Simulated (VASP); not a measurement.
Write the native input for VASP 6.6.1 that does the following.

```yaml
Task: relaxation of cell and atoms
Functional: PBE
Potentials_or_basis: VASP PAW PBE potentials, release 64 (Si, B)
Cutoff: 600 eV
k_mesh: 6 × 6 × 4
Occupations: gaussian, width 0.1 eV
Spin: no spin polarisation
Dipole_correction: no
Further_INCAR_settings: ALGO = Normal; EDIFF = 1e-06; IBRION = 2; EDIFFG = -0.04; NSW = 90; ISIF = 3
```

The structure of Si4B lies in POSCAR:

```
Si4B
1.0
    4.0198385400      0.0000000000      0.0000000000
   -2.0099192700      3.4812823000      0.0000000000
    0.0000000000      0.0000000000      5.9442271400
Si B
4 1
Direct
    0.0000000000      0.0000000000      0.1786914500
    0.0000000000      0.0000000000      0.8213085500
    0.3333333300      0.6666666700      0.0000000000
    0.6666666700      0.3333333300      0.0000000000
    0.0000000000      0.0000000000      0.5000000000
```

The cell was generated, and may not be a known phase.

The input as run:

INCAR

```
SYSTEM = Si4B
PREC = Accurate
ENCUT = 600
EDIFF = 1E-6
ISMEAR = 0
SIGMA = 0.1
LREAL = .FALSE.
LASPH = .TRUE.
NELM = 60
ALGO = Normal
ISIF = 3
LWAVE = .FALSE.
LCHARG = .FALSE.
GGA = PE
IBRION = 2
NSW = 90
EDIFFG = -0.04
```

KPOINTS

```
regular mesh
0
G
  6 6 4
  0 0 0
```

Potentials or basis: VASP PAW PBE potentials, release 64 (Si, B).

Run with:

```sh
$ cat potpaw_PBE.64/Si/POTCAR potpaw_PBE.64/B/POTCAR > POTCAR
$ mpirun -np 1 vasp_std > vasp.out
```

It gave:

```yaml
Relaxed_volume: 18.74 Å³/atom
Relaxed_cell: a = 4.071 Å, b = 4.071 Å, c = 6.528 Å, α = 90.00°, β = 90.00°, γ = 120.00°
Space_group_after_relaxing_to_0.1_Å: P6/mmm (No. 191)
Energy_gained_by_relaxing: 243.5 meV/atom
Ionic_steps: 9
Pressure_after_relaxing: 0.0 GPa
Largest_force_after_relaxing: 0.026 eV/Å
Band_gap_on_the_k_mesh: zero (an odd number of electrons rules out a gap without spin polarisation)
```

Caveat: an odd number of electrons without spin polarisation forces a metal; a magnetic or distorted state may lie lower.

Wall time 2.6 min on 1 thread of Intel Xeon 8259CL (shared host), peak memory 0.19 GiB.
